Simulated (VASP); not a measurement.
# TaS2 in VASP: a series of runs, part 2 of 2

VASP 6.6.1. Earlier steps stand in the parts before.

**4. Single point, PBE+D3(BJ)**

This run uses another cell than the first one.

INCAR reads:

```
SYSTEM = TaS2
PREC = Accurate
ENCUT = 400
EDIFF = 1E-6
ISMEAR = 0
SIGMA = 0.1
LREAL = .FALSE.
LASPH = .TRUE.
NELM = 120
ALGO = Normal
ISIF = 2
LWAVE = .FALSE.
LCHARG = .FALSE.
LDIPOL = .TRUE.
IDIPOL = 3
DIPOL = 0.5 0.5 0.500
GGA = PE
IVDW = 12
NBANDS = 18
GGA_COMPAT = .FALSE.
NELMDL = -8
```

KPOINTS reads:

```
regular mesh
0
G
  15 15 1
  0 0 0
```

POSCAR reads:

```
TaS2
1.0
    3.3440000000      0.0000000000      0.0000000000
   -1.6720000000      2.8959889503      0.0000000000
    0.0000000000      0.0000000000     32.0000000000
Ta S
1 2
Direct
    0.0000000000      0.0000000000      0.5000000000
    0.3333333333      0.6666666667      0.5482031250
    0.6666666667      0.3333333333      0.4517968750
```

Run with:

```console
$ cat potpaw_PBE.64/Ta_pv/POTCAR potpaw_PBE.64/S/POTCAR > POTCAR
$ mpirun -np 1 vasp_std > vasp.out
```

It took 2.7 min on 1 thread of Intel Xeon 8481C, shared host; peak memory 0.4 GiB.

It converged, with:

```yaml
Free_energy: -24.0018 eV
Band_gap_on_the_k_mesh: zero (an odd number of electrons rules out a gap without spin polarisation)
Dispersion_energy_per_atom: -0.285 eV
```

Levels at points of the mesh, in eV from the Fermi level:
```csv
k point,band 8,band 9,band 10,band 11,band 12,band 13,band 14,band 15
"(0.00, 0.00, 0.00)",-3.75,-2.65,-0.66,-0.66,0.17,0.17,0.36,4.03
```

Caveat: spin-orbit coupling is left out, which moves the levels of the heavy elements; an odd number of electrons without spin polarisation forces a metal; a magnetic or distorted state may lie lower.

**5. Single point, PBE+D3(BJ)**

This run uses another cell than the first one.

INCAR reads:

```
SYSTEM = TaS2
PREC = Accurate
ENCUT = 400
EDIFF = 1E-6
ISMEAR = 0
SIGMA = 0.1
LREAL = .False.
LASPH = .True.
NELM = 120
ALGO = Normal
ISIF = 2
LWAVE = .False.
LCHARG = .False.
LDIPOL = .True.
IDIPOL = 3
DIPOL = 0.5 0.5 0.500
GGA = PE
IVDW = 12
NBANDS = 18
GGA_COMPAT = .False.
NELMDL = -8
```

KPOINTS reads:

```
Automatic mesh
0
Gamma
  15 15 1
  0 0 0
```

POSCAR reads:

```
TaS2
1.0
    3.4780000000      0.0000000000      0.0000000000
   -1.7390000000      3.0120363544      0.0000000000
    0.0000000000      0.0000000000     32.0000000000
Ta S
1 2
Direct
    0.0000000000      0.0000000000      0.5000000000
    0.3333333333      0.6666666667      0.5456875000
    0.6666666667      0.3333333333      0.4543125000
```

Potentials or basis: VASP PAW PBE potentials, release 64 (Ta_pv, S).

Run with:

```console
$ cat potpaw_PBE.64/Ta_pv/POTCAR potpaw_PBE.64/S/POTCAR > POTCAR
$ mpirun -np 1 vasp_std > vasp.out
```

OUTCAR:

```text
SYSTEM = TaS2
   PREC = Accurate
   ENCUT = 400
   EDIFF = 1E-6
   ISMEAR = 0
   LREAL = .False.
   LASPH = .True.
   NELM = 120
   ISIF = 2
   GGA = PE
   IVDW = 12
   NELMDL = -8
 IVDW          = 12

 ion  position               nearest neighbor table
   1  0.000  0.000  0.500-   2 2.48   3 2.48   3 2.48   2 2.48   3 2.48   2 2.48
   2  0.333  0.667  0.546-   1 2.48   1 2.48   1 2.48
   3  0.667  0.333  0.454-   1 2.48   1 2.48   1 2.48

  LATTYP: Found a hexagonal cell.
 ALAT       =     3.4780000000
 C/A-ratio  =     9.2006900518

  Lattice vectors:

 A1 = (   3.4780000000,   0.0000000000,   0.0000000000)
 A2 = (  -1.7390000000,   3.0120363544,   0.0000000000)
 A3 = (   0.0000000000,   0.0000000000,  32.0000000000)

Analysis of symmetry for initial positions (statically):
=====================================================================
 Subroutine PRICEL returns:
 Original cell was already a primitive cell.

 Routine SETGRP: Setting up the symmetry group for a
 hexagonal supercell.

 Subroutine GETGRP returns: Found 12 space group operations
 (whereof 12 operations were pure point group operations)
 out of a pool of 24 trial point group operations.
[... 175 lines left out ...]
 Fermi energy:        -3.2464286445

 k-point     1 :       0.0000    0.0000    0.0000
  band No.  band energies     occupation
      1     -38.8039      2.00000
      2     -38.8039      2.00000
      3     -38.7582      2.00000
      4     -17.8477      2.00000
      5     -16.3016      2.00000
      6      -9.1962      2.00000
[... 481 lines left out ...]
      5     -15.9898      2.00000
      6      -9.3297      2.00000
[... 10 lines left out ...]
     17       3.0993      0.00000
     18       3.2870      0.00000

 [... further k-points ...]

------------------------ aborting loop because EDIFF is reached ----------------------------------------

 vacuum level on the upper side and lower side of the slab       (xc-potential included)        -0.007        -0.007

 Edisp (eV)   -0.79959

 E8    (eV) :    -0.3652

  FORCE on cell =-STRESS in cart. coord.  units (eV):
  Direction    XX          YY          ZZ          XY          YZ          ZX
  --------------------------------------------------------------------------------------
  -------------------------------------------------------------------------------------
  Total      -2.23062    -2.23062     0.92859    -0.00000     0.00000    -0.00000
  in kB     -10.66095   -10.66095     4.43808    -0.00000     0.00000    -0.00000
  external pressure =       -5.63 kB  Pullay stress =        0.00 kB

 VOLUME and BASIS-vectors are now :
 -----------------------------------------------------------------------------
  energy-cutoff  :      400.00
  volume of cell :      335.23
      direct lattice vectors                 reciprocal lattice vectors
     3.478000000  0.000000000  0.000000000     0.287521564  0.166000652  0.000000000
    -1.739000000  3.012036354  0.000000000     0.000000000  0.332001305  0.000000000
     0.000000000  0.000000000 32.000000000     0.000000000  0.000000000  0.031250000

 POSITION                                       TOTAL-FORCE (eV/Angst)
 -----------------------------------------------------------------------------------
      0.00000      0.00000     16.00000         0.000000     -0.000000      0.000000
     -0.00000      2.00802     17.46200         0.000000     -0.000000      0.325692
      1.73900      1.00401     14.53800        -0.000000      0.000000     -0.325692
 -----------------------------------------------------------------------------------
    total drift:                               -0.000000      0.000000     -0.000000

  FREE ENERGIE OF THE ION-ELECTRON SYSTEM (eV)
  ---------------------------------------------------
  free  energy   TOTEN  =       -23.8825844874 eV

  energy  without entropy=      -23.8710898617  energy(sigma->0) =      -23.87683717

 vacuum level on the upper side and lower side of the slab         1.841         1.841
```

Run time: 4.1 min. Hardware: 1 thread of Intel Xeon (Emerald Rapids), shared host; peak memory 0.37 GiB.

Results:

- Free energy: -23.8826 eV
- Largest force: 0.326 eV/Å
- Band gap on the k mesh: zero (an odd number of electrons rules out a gap without spin polarisation)
- Dispersion energy per atom: -0.267 eV

Forces on the atoms (eV/Å):
```
Ta   0.000  0.000  0.000
S    0.000  0.000  0.326
S    0.000  0.000 -0.326
```

Caveat: spin-orbit coupling is left out, which moves the levels of the heavy elements; an odd number of electrons without spin polarisation forces a metal; a magnetic or distorted state may lie lower.

**6. Single point, PBE+D3(BJ)**

This run uses another cell than the first one.

INCAR reads:

```
ALGO = Normal ; DIPOL = 0.5 0.5 0.500
EDIFF = 1E-6 ; ENCUT = 400
GGA = PE ; GGA_COMPAT = False
IDIPOL = 3 ; ISIF = 2
ISMEAR = 0 ; IVDW = 12
LASPH = True ; LCHARG = False
LDIPOL = True ; LREAL = False
LWAVE = False ; NBANDS = 18
NELM = 120 ; NELMDL = -8
PREC = Accurate ; SIGMA = 0.1
```

KPOINTS reads:

```
k-points
0
Gamma
  15 15 1
```

POSCAR reads:

```
TaS2
1.0
    3.1430000000      0.0000000000      0.0000000000
   -1.5715000000      2.7219178441      0.0000000000
    0.0000000000      0.0000000000     32.0000000000
Ta S
1 2
Direct
    0.0000000000      0.0000000000      0.5000000000
    0.3333333333      0.6666666667      0.5482031250
    0.6666666667      0.3333333333      0.4517968750
```

Potentials or basis: VASP PAW PBE potentials, release 64 (Ta_pv, S).

Run with:

```console
$ cat potpaw_PBE.64/Ta_pv/POTCAR potpaw_PBE.64/S/POTCAR > POTCAR
$ mpirun -np 1 vasp_std > vasp.out
```

Wall time 4.1 min (1 thread of Intel Xeon 8481C, shared host); peak memory 0.37 GiB.

Results (log left out):

| Quantity | Value |
| --- | --- |
| Free energy | -23.5490 eV |
| Largest force | 1.657 eV/Å |
| Band gap on the k mesh | zero (an odd number of electrons rules out a gap without spin polarisation) |
| Dispersion energy per atom | -0.325 eV |

Forces on the atoms (eV/Å):
```
Ta   0.000  0.000  0.000
S    0.000  0.000  1.657
S    0.000  0.000 -1.657
```

Levels at points of the mesh, in eV from the Fermi level:
```
           k point  band 7  band 8  band 9  band 10  band 11  band 12  band 13  band 14  band 15  band 16
(0.00, 0.00, 0.00)   -3.60   -3.60   -2.97    -0.06    -0.06     0.04     0.47     0.47     4.55     4.61
```

Caveat: spin-orbit coupling is left out, which moves the levels of the heavy elements; an odd number of electrons without spin polarisation forces a metal; a magnetic or distorted state may lie lower.

**7. Summary**

```tsv
cell	gap on the mesh (eV)	largest force (eV/Å)
a = 3.544, b = 3.544, c = 32.000 Å, angles 90.0, 90.0, 120.0°, 3 atoms, atomic positions A	none	1.58
a = 3.143, b = 3.143, c = 32.000 Å, angles 90.0, 90.0, 120.0°, 3 atoms, atomic positions A	none	0.89
a = 3.344, b = 3.344, c = 32.000 Å, angles 90.0, 90.0, 120.0°, 3 atoms, atomic positions B	none	-
a = 3.478, b = 3.478, c = 32.000 Å, angles 90.0, 90.0, 120.0°, 3 atoms, atomic positions C	none	0.33
a = 3.143, b = 3.143, c = 32.000 Å, angles 90.0, 90.0, 120.0°, 3 atoms, atomic positions B	none	1.66
```

Alike in all rows: task single point; level PBE+D3(BJ); potentials or basis VASP PAW PBE potentials, release 64 (Ta_pv, S); no spin polarisation; k mesh 15 × 15 × 1; cutoff (eV) 400; smearing gaussian 0.1 eV.

Caveats: spin-orbit coupling is left out, which moves the levels of the heavy elements; an odd number of electrons without spin polarisation forces a metal; a magnetic or distorted state may lie lower.

Total energies depend on the potentials used, so only differences within one code and one set of settings carry meaning.
